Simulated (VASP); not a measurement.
# PbC2 (I4/mmm) in VASP: further runs

Runs on PbC2. Level: PBE. Tasks: single point, relaxation of cell and atoms.

Everything below comes from runs of VASP 6.6.1. Logs are shortened: lines on timing, memory, paths and dates and some standing lists are left out, and cuts for length are marked.

## 1. The cell of the first run

The structure is tetragonal, space group I4/mmm (No. 139). The conventional cell has a = 4.132 Å, b = 4.132 Å, c = 6.753 Å, α = 90.00°, β = 90.00°, γ = 90.00°. Pb (site symmetry 4/mmm) has 10 C at 2.74 to 2.99 Å within 3.6 Å. C (site symmetry 4mm) has 1 C at 1.27 Å within 1.7 Å.

## 2. Single point, PBE

Contents of INCAR:

```
SYSTEM = PbC2
  PREC = Accurate
  ENCUT = 520
  EDIFF = 1E-6
  ISMEAR = 0
  SIGMA = 0.02
  LREAL = .FALSE.
  LASPH = .TRUE.
  NELM = 100
  ALGO = Normal
  ISIF = 2
  LWAVE = .FALSE.
  LCHARG = .FALSE.
  GGA = PE
  NBANDS = 18
```

Contents of KPOINTS:

```
regular mesh
0
G
  10 10 10
  0 0 0
```

Contents of POSCAR:

```
PbC2
1.0
   -2.0662061054      2.0662061054      3.3764090769
    2.0662061054     -2.0662061054      3.3764090769
    2.0662061054      2.0662061054     -3.3764090769
Pb C
1 2
Direct
    0.0000000000      0.0000000000      0.0000000000
    0.5939121981      0.5939121981      0.0000000000
    0.4060878019      0.4060878019      0.0000000000
```

Potentials or basis: VASP PAW PBE potentials, release 64 (Pb_d, C).

Launch:

```
> cat potpaw_PBE.64/Pb_d/POTCAR potpaw_PBE.64/C/POTCAR > POTCAR
> mpirun -np 1 vasp_std > vasp.out
```

OUTCAR:

```text
SYSTEM = PbC2
   PREC = Accurate
   ENCUT = 520
   EDIFF = 1E-6
   ISMEAR = 0
   LREAL = .FALSE.
   LASPH = .TRUE.
   NELM = 100
   ISIF = 2
   GGA = PE

 ion  position               nearest neighbor table
   1  0.000  0.000  0.000-   2 2.74   3 2.74   2 2.99   3 2.99   2 2.99   2 2.99   2 2.99   3 2.99
                             3 2.99   3 2.99
   2  0.594  0.594  0.000-   3 1.27   1 2.74   1 2.99   1 2.99   1 2.99   1 2.99
   3  0.406  0.406  0.000-   2 1.27   1 2.74   1 2.99   1 2.99   1 2.99   1 2.99

  LATTYP: Found a body centered tetragonal cell.
 ALAT       =     4.1324122108
 C/A-ratio  =     1.6341104927

  Lattice vectors:

 A1 = (  -2.0662061054,   2.0662061054,   3.3764090769)
 A2 = (   2.0662061054,  -2.0662061054,   3.3764090769)
 A3 = (   2.0662061054,   2.0662061054,  -3.3764090769)

Analysis of symmetry for initial positions (statically):
=====================================================================
 Subroutine PRICEL returns:
 Original cell was already a primitive cell.

 Routine SETGRP: Setting up the symmetry group for a
 body centered tetragonal supercell.

 Subroutine GETGRP returns: Found 16 space group operations
 (whereof 16 operations were pure point group operations)
 out of a pool of 16 trial point group operations.

The static configuration has the point symmetry D_4h.

Analysis of symmetry for dynamics (positions and initial velocities):
=====================================================================
 Subroutine PRICEL returns:
 Original cell was already a primitive cell.

 Routine SETGRP: Setting up the symmetry group for a
 body centered tetragonal supercell.

 Subroutine GETGRP returns: Found 16 space group operations
 (whereof 16 operations were pure point group operations)
 out of a pool of 16 trial point group operations.

The dynamic configuration has the point symmetry D_4h.

 Subroutine INISYM returns: Found 16 space group operations
 (whereof 16 operations are pure point group operations),
 and found     1 'primitive' translations

----------------------------------------------------------------------------------------

                                     Primitive cell

  volume of cell :      57.6584

  direct lattice vectors                    reciprocal lattice vectors
    -2.066206105  2.066206105  3.376409077     0.000000000  0.241989412  0.148086321
     2.066206105 -2.066206105  3.376409077     0.241989412  0.000000000  0.148086321
     2.066206105  2.066206105 -3.376409077     0.241989412  0.241989412  0.000000000

  length of vectors
     4.465260753  4.465260753  4.465260753     0.283704836  0.283704836  0.342224708

  position of ions in fractional coordinates (direct lattice)
     0.000000000  0.000000000  0.000000000
     0.593912198  0.593912198  0.000000000
     0.406087802  0.406087802  0.000000000

  ion indices of the primitive-cell ions
   primitive index   ion index
                 1           1
                 2           2
                 3           3

----------------------------------------------------------------------------------------

 KPOINTS: regular mesh

Automatic generation of k-mesh.
 Grid dimensions read from file:
 generate k-points for:   10   10   10

 Generating k-lattice:

  Cartesian coordinates                     Fractional coordinates (reciprocal lattice)
     0.000000000  0.024198941  0.014808632     0.100000000  0.000000000  0.000000000
     0.024198941  0.000000000  0.014808632     0.000000000  0.100000000  0.000000000
     0.024198941  0.024198941  0.000000000     0.000000000  0.000000000  0.100000000

  Length of vectors
     0.028370484  0.028370484  0.034222471

  Shift w.r.t. Gamma in fractional coordinates (k-lattice)
     0.000000000  0.000000000  0.000000000

 Subroutine IBZKPT returns following result:
 ===========================================

 Found    102 irreducible k-points:

 Following reciprocal coordinates:
            Coordinates               Weight
  0.000000  0.000000  0.000000      1.000000
  0.100000 -0.000000  0.000000      8.000000
  0.200000 -0.000000  0.000000      8.000000
  0.300000  0.000000 -0.000000      8.000000
  0.400000 -0.000000  0.000000      8.000000
  0.500000 -0.000000  0.000000      4.000000
[... 16 lines left out ...]
  0.300000  0.300000  0.000000      8.000000
  0.400000  0.300000  0.000000     16.000000
 [... further k-points ...]
   k-points           NKPTS =    102   k-points in BZ     NKDIM =    102   number of bands    NBANDS=     18
   number of dos      NEDOS =    301   number of ions     NIONS =      3
   total plane-waves  NPLWV =  46656
   dimension x,y,z NGX =    36 NGY =   36 NGZ =   36
   dimension x,y,z NGXF=    72 NGYF=   72 NGZF=   72
   ions per type =               1   2
   NGX,Y,Z   is equivalent  to a cutoff of  13.40, 13.40, 13.40 a.u.
   NGXF,Y,Z  is equivalent  to a cutoff of  26.81, 26.81, 26.81 a.u.
 SYSTEM =  PbC2
   PREC   = accura    normal or accurate (medium, high low for compatibility)
   ISTART =      0    job   : 0-new  1-cont  2-samecut
   ICHARG =      2    charge: 1-file 2-atom 10-const
   ISPIN  =      1    spin polarized calculation?
   LNONCOLLINEAR =      F non collinear calculations
   LSORBIT =      F    spin-orbit coupling
   LASPH  =      T    aspherical Exc in radial PAW
   ENCUT  =  520.0 eV  38.22 Ry    6.18 a.u.   8.30  8.30  8.30*2*pi/ulx,y,z
   NELM   =    100;   NELMIN=  2; NELMDL= -5     # of ELM steps
   EDIFF  = 0.1E-05   stopping-criterion for ELM
   LREAL  =      F    real-space projection
   EDIFFG = 0.1E-04   stopping-criterion for IOM
   NSW    =      0    number of steps for IOM
   IBRION =     -1    ionic relax: 0-MD 1-quasi-New 2-CG
   NFREE  =      0    steps in history (QN), initial steepest desc. (CG)
   ISIF   =      2    stress and relaxation
   ISYM   =      2    0-nonsym 1-usesym 2-fastsym
   POTIM  = 0.5000    time-step for ionic-motion
   TEBEG  =    0.0;   TEEND  =   0.0 temperature during run
   PSTRESS=    0.0 pullay stress
   NELECT =      22.0000    total number of electrons
   NUPDOWN=      -1.0000    fix difference up-down
   EMIN   =  10.00;   EMAX   =-10.00  energy-range for DOS
   EFERMI =   0.00;   METHOD = LEGACY
   ISMEAR =     0;   SIGMA  =   0.02  broadening in eV -4-tet -1-fermi 0-gaus
   EFERMI_NEDOS =   21; number of points for ismear=-14 and -15
   IALGO  =     38    algorithm
   IMIX   =      4    mixing-type and parameters
     AMIX     =   0.40;   BMIX     =  1.00
     AMIX_MAG =   1.60;   BMIX_MAG =  1.00
  volume/ion in A,a.u.               =      19.22       129.70
  Fermi-wavevector in a.u.,A,eV,Ry     =   1.187394  2.243850 19.182924  1.409905
  Thomas-Fermi vector in A             =   2.323547
   LORBIT       =      0    0 simple, 1 ext, 2 COOP (PROOUT), +10 PAW based schemes
   GGA     = PE    functional components
   LHFCALC =     F    Hartree Fock is set to
   AEXX    =    0.0000 exact exchange contribution
   IVDW    =     0    specifies the selected vdW correction
   LEPSILON=     F    determine dielectric tensor
   LRPA    =     F    only Hartree local field effects (RPA)
 non-spin polarized calculation
 Gauss-broadening in eV      SIGMA  =   0.02
  energy-cutoff  :      520.00
  volume of cell :       57.66
 maximum number of plane-waves:      1571
 NGX is ok and might be reduce to    36
   NGX = 17   NGY = 17   NGZ = 17

 number of electron      21.9999999 magnetization

 Free energy of the ion-electron system (eV)
  ---------------------------------------------------
  ext. energy  EPLUGINS =         0.00000000
  ---------------------------------------------------
  free energy    TOTEN  =       -18.36863410 eV

  energy without entropy =      -18.36863410  energy(sigma->0) =      -18.36863410

 E-fermi :   3.8070     XC(G=0):  -9.4191

 val. band max:        3.6691708324   @ k =  -0.1000   0.1000   0.1000
 cond. band min:       5.5066195943   @ k =   0.5000  -0.0000   0.0000
 fundamental gap:      1.8374487620
 Fermi energy:         3.8069584553

 k-point     1 :       0.0000    0.0000    0.0000
  band No.  band energies     occupation
      1     -12.6992      2.00000
      2     -12.6411      2.00000
      3     -12.5883      2.00000
      4     -12.5883      2.00000
      5     -12.5744      2.00000
      6     -10.2368      2.00000
[... 10 lines left out ...]
     17      11.8508      0.00000
     18      12.9032      0.00000

 k-point     2 :       0.1000   -0.0000    0.0000
  band No.  band energies     occupation
      1     -12.6961      2.00000
      2     -12.6435      2.00000
      3     -12.5887      2.00000
      4     -12.5866      2.00000
      5     -12.5726      2.00000
      6     -10.1973      2.00000
[... 10 lines left out ...]
     17      11.9700      0.00000
     18      13.4265      0.00000

 k-point     3 :       0.2000   -0.0000    0.0000
  band No.  band energies     occupation
      1     -12.6886      2.00000
      2     -12.6499      2.00000
      3     -12.5908      2.00000
      4     -12.5820      2.00000
      5     -12.5667      2.00000
      6     -10.0895      2.00000
[... 10 lines left out ...]
     17      12.2758      0.00000
     18      14.4900      0.00000

 k-point     4 :       0.3000    0.0000   -0.0000
  band No.  band energies     occupation
      1     -12.6803      2.00000
      2     -12.6581      2.00000
      3     -12.5942      2.00000
      4     -12.5761      2.00000
      5     -12.5578      2.00000
      6      -9.9469      2.00000
[... 375 lines left out ...]
      4     -12.5809      2.00000
      5     -12.5562      2.00000
      6     -10.0092      2.00000
[... 10 lines left out ...]
     17      14.3575      0.00000
     18      14.3664      0.00000

 k-point    23 :       0.3000    0.3000    0.0000
  band No.  band energies     occupation
      1     -12.7159      2.00000
      2     -12.6538      2.00000
      3     -12.5889      2.00000
      4     -12.5763      2.00000
      5     -12.5560      2.00000
      6      -9.6368      2.00000
[... 10 lines left out ...]
     17      14.5972      0.00000
     18      14.6162      0.00000

 k-point    24 :       0.4000    0.3000    0.0000
  band No.  band energies     occupation
      1     -12.7377      2.00000
      2     -12.6440      2.00000
      3     -12.5950      2.00000
      4     -12.5725      2.00000
      5     -12.5493      2.00000
      6      -9.5633      2.00000
[... 10 lines left out ...]
     17      14.7602      0.00000
     18      15.5332      0.00000

 [... further k-points ...]
[... 5 lines left out ...]
  --------------------------------------------------------------------------------------
  -------------------------------------------------------------------------------------
  Total       -0.0164058     -0.0164058      0.1269429      0.0000000     -0.0000000     -0.0000000
  in kB       -0.4558746     -0.4558746      3.5274159      0.0000000     -0.0000000     -0.0000000
  external PRESSURE =       0.8718889 kB  Pullay stress =       0.0000000 kB

 VOLUME and BASIS-vectors are now :
 -----------------------------------------------------------------------------
  energy-cutoff  :      520.00
  volume of cell :       57.66
      direct lattice vectors                 reciprocal lattice vectors
    -2.066206105  2.066206105  3.376409077     0.000000000  0.241989412  0.148086321
     2.066206105 -2.066206105  3.376409077     0.241989412  0.000000000  0.148086321
     2.066206105  2.066206105 -3.376409077     0.241989412  0.241989412  0.000000000

 POSITION                                       TOTAL-FORCE (eV/Angst)
 -----------------------------------------------------------------------------------
      0.00000      0.00000      0.00000        -0.000000     -0.000000      0.000000
      0.00000      0.00000      4.01058         0.000000      0.000000      0.116456
      0.00000      0.00000      2.74224        -0.000000     -0.000000     -0.116456
 -----------------------------------------------------------------------------------
    total drift:                                0.000000      0.000000     -0.000000

  FREE ENERGIE OF THE ION-ELECTRON SYSTEM (eV)
  ---------------------------------------------------
  free  energy   TOTEN  =       -18.3686340987 eV

  energy  without entropy=      -18.3686340987  energy(sigma->0) =      -18.36863410
```

Wall time 2.1 min (1 thread of AMD EPYC 7R43 (Zen 3), shared host); peak memory 0.23 GiB.

What came out:

```
Free energy            : -18.3686 eV
Pressure               : 0.1 GPa
Largest force          : 0.116 eV/Å
Band gap on the k mesh : 1.84 eV, indirect (least direct gap 2.63 eV)
```

Forces in eV/Å, atoms in the order of the input:
```
Pb   0.000  0.000  0.000
C    0.000  0.000  0.116
C    0.000  0.000 -0.116
```

Stress tensor (GPa, compression positive):
```
-0.05  0.00  0.00
 0.00 -0.05  0.00
 0.00  0.00  0.35
```

Levels at points of the mesh, in eV from the valence-band top:
| k point | band 9 | band 10 | band 11 | band 12 | band 13 | band 14 |
| --- | --- | --- | --- | --- | --- | --- |
| (0.00, 0.00, 0.00) | -2.37 | -2.37 | -0.10 | 3.87 | 3.91 | 3.91 |
| (0.50, 0.00, 0.00) | -2.94 | -2.09 | -0.82 | 1.84 | 2.98 | 3.35 |
| (0.50, 0.50, 0.00) | -4.54 | -3.37 | -0.45 | 2.25 | 4.79 | 4.81 |
| (0.50, 0.50, 0.50) | -3.15 | -3.15 | -0.61 | 5.23 | 5.68 | 5.68 |

Caveat: spin-orbit coupling is left out, which moves the levels of the heavy elements.

## 3. Relaxation of cell and atoms, PBE

Contents of INCAR:

```
  PREC = Accurate
  ENCUT = 600
  EDIFF = 1E-6
  ISMEAR = 0
  SIGMA = 0.02
  LREAL = F
  LASPH = T
  NELM = 100
  ALGO = Normal
  ISIF = 3
  LWAVE = F
  LCHARG = F
  GGA = PE
  IBRION = 2
  NSW = 100
  EDIFFG = -0.005
```

Contents of KPOINTS:

```
regular mesh
0
Gamma
  10 10 10
```

Contents of POSCAR:

```
PbC2
1.0
   -2.0653296455      2.0653296455      3.3771071570
    2.0653296455     -2.0653296455      3.3771071570
    2.0653296455      2.0653296455     -3.3771071570
Pb C
1 2
Direct
    0.0000000000      0.0000000000      0.0000000000
    0.5938564234      0.5938564234      0.0000000000
    0.4061435766      0.4061435766      0.0000000000
```

Potentials or basis: VASP PAW PBE potentials, release 64 (Pb_d, C).

Launch:

```
> cat potpaw_PBE.64/Pb_d/POTCAR potpaw_PBE.64/C/POTCAR > POTCAR
> mpirun -np 1 vasp_std > vasp.out
```

It took 6.4 min on 1 thread of AMD EPYC 7R43 (Zen 3), shared host; peak memory 0.25 GiB.

It converged, with:

| Quantity | Value |
| --- | --- |
| Free energy | -18.3705 eV |
| Relaxed volume | 19.19 Å³/atom |
| Relaxed cell | a = 4.463 Å, b = 4.463 Å, c = 4.463 Å, α = 124.89°, β = 124.89°, γ = 81.73° |
| Space group after relaxing (to 0.05 Å) | I4/mmm (No. 139) |
| Energy gained by relaxing | 0.1 meV/atom |
| Ionic steps | 9 |
| Pressure after relaxing | 0.0 GPa |
| Largest force after relaxing | 0.005 eV/Å |
| Band gap on the k mesh | 1.84 eV, indirect (least direct gap 2.62 eV) |

Forces in eV/Å, atoms in the order of the input:
```
Pb   0.000  0.000  0.000
C    0.000  0.000 -0.005
C    0.000  0.000  0.005
```

The path:
```
step  energy change (eV)  largest force (eV/Å)  pressure (GPa)  volume (Å³)
   1              0.0000                0.1494            0.11        57.62
   2              0.0078                1.0325           -1.25        57.73
   3             -0.0001                0.0071           -0.07        57.63
   4             -0.0002                0.0038           -0.04        57.58
   5             -0.0002                0.0097            0.00        57.54
   6             -0.0002                0.0085            0.02        57.55
   7             -0.0002                0.0068            0.01        57.57
   8             -0.0002                0.0060            0.00        57.57
   9             -0.0002                0.0045            0.00        57.57
```

Final structure:
```
Pb C
1.0
    -2.06492    2.06492    3.37554
     2.06492   -2.06492    3.37554
     2.06492    2.06492   -3.37554
Pb C
1 2
Direct
  0.00000 0.00000 0.00000
  0.59405 0.59405 0.00000
  0.40595 0.40595 0.00000
```

Levels at points of the mesh, in eV from the valence-band top:
| k point | band 8 | band 9 | band 10 | band 11 | band 12 | band 13 | band 14 | band 15 |
| --- | --- | --- | --- | --- | --- | --- | --- | --- |
| (0.00, 0.00, 0.00) | -3.73 | -2.37 | -2.37 | -0.11 | 3.87 | 3.89 | 3.89 | 5.46 |
| (0.50, 0.00, 0.00) | -3.47 | -2.95 | -2.09 | -0.81 | 1.84 | 2.98 | 3.34 | 5.70 |
| (0.50, 0.50, 0.00) | -4.68 | -4.54 | -3.37 | -0.45 | 2.24 | 4.80 | 4.82 | 4.86 |
| (0.50, 0.50, 0.50) | -6.16 | -3.15 | -3.15 | -0.61 | 5.24 | 5.70 | 5.70 | 5.76 |

Caveat: spin-orbit coupling is left out, which moves the levels of the heavy elements. A hybrid or GW would open this gap; PBE tends to underestimate it.
